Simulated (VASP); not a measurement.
# MoWSeS3 (an interface model) in VASP: single point with PBEsol+D3(BJ)

Aim: the single point of MoWSeS3 (an interface model) with PBEsol+D3(BJ).

Program: VASP 6.6.1. These are calculated values, not measurements. Logs are shortened: lines on timing, memory, paths and dates and some standing lists are left out, and cuts for length are marked.

## 1. The cell of the first run

The cell holds layers of an interface, 6 atoms: a = 3.149 Å, b = 3.149 Å, c = 24.520 Å, α = 90.00°, β = 90.00°, γ = 120.00°.

## 2. Single point, PBEsol+D3(BJ)

INCAR

```
SYSTEM = MoWSeS3
ALGO = Normal ; DIPOL = 0.5 0.5 0.499
EDIFF = 1E-6 ; ENCUT = 400
GGA = PS ; GGA_COMPAT = .FALSE.
IDIPOL = 3 ; ISIF = 2
ISMEAR = 0 ; IVDW = 12
LASPH = .TRUE. ; LCHARG = .FALSE.
LDIPOL = .TRUE. ; LREAL = .FALSE.
LWAVE = .FALSE. ; NBANDS = 35
NELM = 120 ; NELMDL = -8
PREC = Accurate ; SIGMA = 0.04
```

KPOINTS

```
k-points
0
G
  12 12 1
  0 0 0
```

POSCAR

```
MoWSeS3
1.0
    3.1489956712      0.0000000000      0.0000000000
   -1.5744978356      2.7271102477      0.0000000000
    0.0000000000      0.0000000000     24.5200000000
S Mo W Se
3 1 1 1
Direct
    0.6666666667      0.3333333333      0.3163051859
    0.6666666667      0.3333333333      0.4427793355
    0.3333333333      0.6666666667      0.5523382479
    0.3333333333      0.6666666667      0.3795579606
    0.0000000000      0.0000000000      0.6154546417
    0.3333333333      0.6666666667      0.6858158520
```

Potentials or basis: VASP PAW PBE potentials, release 64 (S, Mo_sv, W_sv, Se).

Started as:

```console
$ cat potpaw_PBE.64/S/POTCAR potpaw_PBE.64/Mo_sv/POTCAR potpaw_PBE.64/W_sv/POTCAR potpaw_PBE.64/Se/POTCAR > POTCAR
$ mpirun -np 1 vasp_std > vasp.out
```

OUTCAR:

```text
SYSTEM = MoWSeS3
   EDIFF = 1E-6
   ENCUT = 400
   GGA = PS
   ISIF = 2
   ISMEAR = 0
   IVDW = 12
   LASPH = .TRUE.
   LREAL = .FALSE.
   NELM = 120
   NELMDL = -8
   PREC = Accurate
 IVDW          = 12

 ion  position               nearest neighbor table
   1  0.667  0.333  0.316-   4 2.39   4 2.39   4 2.39
   2  0.667  0.333  0.443-   4 2.39   4 2.39   4 2.39
   3  0.333  0.667  0.552-   5 2.39   5 2.39   5 2.39
   4  0.333  0.667  0.380-   2 2.39   2 2.39   2 2.39   1 2.39   1 2.39   1 2.39
   5  0.000  0.000  0.615-   3 2.39   3 2.39   3 2.39   6 2.51   6 2.51   6 2.51
   6  0.333  0.667  0.686-   5 2.51   5 2.51   5 2.51

  LATTYP: Found a hexagonal cell.
 ALAT       =     3.1489956712
 C/A-ratio  =     7.7866096242

  Lattice vectors:

 A1 = (   3.1489956712,   0.0000000000,   0.0000000000)
 A2 = (  -1.5744978356,   2.7271102477,   0.0000000000)
 A3 = (   0.0000000000,   0.0000000000,  24.5200000000)

Analysis of symmetry for initial positions (statically):
=====================================================================
 Subroutine PRICEL returns:
 Original cell was already a primitive cell.

 Routine SETGRP: Setting up the symmetry group for a
 hexagonal supercell.

 Subroutine GETGRP returns: Found  6 space group operations
 (whereof  6 operations were pure point group operations)
 out of a pool of 24 trial point group operations.

The static configuration has the point symmetry C_3v.

Analysis of symmetry for dynamics (positions and initial velocities):
=====================================================================
 Subroutine PRICEL returns:
 Original cell was already a primitive cell.

 Routine SETGRP: Setting up the symmetry group for a
 hexagonal supercell.

 Subroutine GETGRP returns: Found  6 space group operations
 (whereof  6 operations were pure point group operations)
 out of a pool of 24 trial point group operations.

The dynamic configuration has the point symmetry C_3v.

 Subroutine INISYM returns: Found  6 space group operations
 (whereof  6 operations are pure point group operations),
 and found     1 'primitive' translations

----------------------------------------------------------------------------------------

                                     Primitive cell

  volume of cell :     210.5694

  direct lattice vectors                    reciprocal lattice vectors
     3.148995671  0.000000000  0.000000000     0.317561567  0.183344256  0.000000000
[... 97 lines left out ...]
   TEBEG  =    0.0;   TEEND  =   0.0 temperature during run
   PSTRESS=    0.0 pullay stress
   NELECT =      52.0000    total number of electrons
   NUPDOWN=      -1.0000    fix difference up-down
   EMIN   =  10.00;   EMAX   =-10.00  energy-range for DOS
   EFERMI =   0.00;   METHOD = LEGACY
   ISMEAR =     0;   SIGMA  =   0.04  broadening in eV -4-tet -1-fermi 0-gaus
   EFERMI_NEDOS =   21; number of points for ismear=-14 and -15
   IALGO  =     38    algorithm
   IMIX   =      4    mixing-type and parameters
     AMIX     =   0.40;   BMIX     =  1.00
     AMIX_MAG =   1.60;   BMIX_MAG =  1.00
  volume/ion in A,a.u.               =      35.09       236.83
  Fermi-wavevector in a.u.,A,eV,Ry     =   1.027096  1.940929 14.353131  1.054925
  Thomas-Fermi vector in A             =   2.161023
   LORBIT       =      0    0 simple, 1 ext, 2 COOP (PROOUT), +10 PAW based schemes
   GGA     = PS    functional components
   LHFCALC =     F    Hartree Fock is set to
   AEXX    =    0.0000 exact exchange contribution
   IVDW    =    12    specifies the selected vdW correction
   LEPSILON=     F    determine dielectric tensor
   LRPA    =     F    only Hartree local field effects (RPA)
 non-spin polarized calculation
 Gauss-broadening in eV      SIGMA  =   0.04
  energy-cutoff  :      400.00
  volume of cell :      210.57
 maximum number of plane-waves:      3854
 NGX is ok and might be reduce to    24
   NGX = 11   NGY = 11   NGZ = 79

 dipolmoment           0.000000      0.000000      0.000031 electrons x Angstroem

 number of electron      51.9999997 magnetization

 dipolmoment           0.000000      0.000000     -0.029749 electrons x Angstroem

 Free energy of the ion-electron system (eV)
  ---------------------------------------------------
  ext. energy  EPLUGINS =         0.00000000
  ---------------------------------------------------
  free energy    TOTEN  =       -47.58201366 eV

  energy without entropy =      -47.58201366  energy(sigma->0) =      -47.58201366

 E-fermi :   1.7109     XC(G=0):  -6.0123

 val. band max:        1.5437559300   @ k =   0.0000   0.0000   0.0000
 cond. band min:       2.4034390291   @ k =   0.3333   0.3333   0.0000
 fundamental gap:      0.8596830991
 Fermi energy:         1.7108509397

 k-point     1 :       0.0000    0.0000    0.0000
  band No.  band energies     occupation
      1     -72.8829      2.00000
      2     -60.0488      2.00000
      3     -37.2084      2.00000
      4     -36.9637      2.00000
      5     -36.9637      2.00000
      6     -34.2613      2.00000
[... 711 lines left out ...]
     34       6.5962      0.00000
     35       6.8567      0.00000

------------------------ aborting loop because EDIFF is reached ----------------------------------------

 vacuum level on the upper side and lower side of the slab       (xc-potential included)        -0.463         0.127

 Edisp (eV)   -2.03445

 E8    (eV) :    -1.3388

  FORCE on cell =-STRESS in cart. coord.  units (eV):
  Direction    XX          YY          ZZ          XY          YZ          ZX
  --------------------------------------------------------------------------------------
  -------------------------------------------------------------------------------------
  Total      -0.02801    -0.02801     0.02934     0.00000    -0.00000     0.00000
  in kB      -0.21310    -0.21310     0.22327     0.00000    -0.00000     0.00000
  external pressure =       -0.07 kB  Pullay stress =        0.00 kB

 VOLUME and BASIS-vectors are now :
 -----------------------------------------------------------------------------
  energy-cutoff  :      400.00
  volume of cell :      210.57
      direct lattice vectors                 reciprocal lattice vectors
     3.148995671  0.000000000  0.000000000     0.317561567  0.183344256  0.000000000
    -1.574497836  2.727110248  0.000000000     0.000000000  0.366688512  0.000000000
     0.000000000  0.000000000 24.520000000     0.000000000  0.000000000  0.040783034

 POSITION                                       TOTAL-FORCE (eV/Angst)
 -----------------------------------------------------------------------------------
      1.57450      0.90904      7.75580         0.000000     -0.000000     -0.004641
      1.57450      0.90904     10.85695         0.000000     -0.000000     -0.001626
     -0.00000      1.81807     13.54333         0.000000     -0.000000     -0.018830
     -0.00000      1.81807      9.30676        -0.000000     -0.000000     -0.000250
      0.00000      0.00000     15.09095        -0.000000      0.000000     -0.042121
     -0.00000      1.81807     16.81620         0.000000      0.000000      0.067468
 -----------------------------------------------------------------------------------
    total drift:                                0.000000     -0.000000      0.000032

  FREE ENERGIE OF THE ION-ELECTRON SYSTEM (eV)
  ---------------------------------------------------
  free  energy   TOTEN  =       -49.6164592530 eV

  energy  without entropy=      -49.6164592530  energy(sigma->0) =      -49.61645925

 vacuum level on the upper side and lower side of the slab         5.885         6.486
```

It took 3.3 min on 1 thread of Intel Xeon 8481C, shared host; peak memory 0.36 GiB.

What came out:

```yaml
Free_energy: -49.6165 eV
Largest_force: 0.067 eV/Å
Band_gap_on_the_k_mesh: 0.86 eV (least direct gap 1.47 eV)
Dispersion_energy_per_atom: -0.339 eV
```

Forces on the atoms (eV/Å):
```
S    0.000  0.000 -0.005
S    0.000  0.000 -0.002
S    0.000  0.000 -0.019
Mo   0.000  0.000  0.000
W    0.000  0.000 -0.042
Se   0.000  0.000  0.067
```

Caveat: the PAW data sets were made with another functional, which shifts forces and pressure a little; spin-orbit coupling is left out, which moves the levels of the heavy elements.
